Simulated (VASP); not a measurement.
A run of VASP 6.6.1:

INCAR

```
SYSTEM = Bi2Se3
PREC     = Accurate       ! precision mode
ENCUT    = 520            ! plane-wave cutoff, eV
EDIFF    = 1E-7           ! SCF threshold, eV
ISMEAR   = 0              ! smearing method
SIGMA    = 0.02           ! smearing width, eV
LREAL    = .FALSE.        ! projectors in reciprocal space
LASPH    = .TRUE.         ! aspherical terms in the spheres
NELM     = 80             ! most SCF steps
ALGO     = Normal         ! electronic algorithm
ISIF     = 2              ! what is computed and relaxed
LWAVE    = .FALSE.        ! write WAVECAR
LCHARG   = .FALSE.        ! write CHGCAR
GGA      = PE             ! functional
NBANDS   = 32             ! bands
```

KPOINTS

```
Automatic mesh
0
G
  6 6 6
  0 0 0
```

POSCAR

```
Bi2Se3
1.0
    2.0945825474      1.2540272984     10.3104004544
   -2.0945825474      1.2540272984     10.3104004544
    0.0000000000     -2.3702432833     10.2945354188
Bi Se
2 3
Direct
    0.3942104677      0.3942104677      0.4005703792
    0.6057895323      0.6057895323      0.5994296208
    0.0000000000      0.0000000000      0.0000000000
    0.2234552816      0.2234552816      0.2120678810
    0.7765447184      0.7765447184      0.7879321190
```

Potentials or basis: VASP PAW PBE potentials, release 64 (Bi_d, Se).

Run with:

```console
$ cat potpaw_PBE.64/Bi_d/POTCAR potpaw_PBE.64/Se/POTCAR > POTCAR
$ mpirun -np 1 vasp_std > vasp.out
```

Hardware: 1 thread of AMD EPYC 9R45 96-Core Processor (Zen 5), on a shared host.

**Question.** Estimate the wall time of this run.

**Answer.** Wall time 15 min on 1 thread of AMD EPYC 9R45 96-Core Processor (Zen 5) (shared host), peak memory 1 GiB. Counts: scf iterations 15, k points 68.
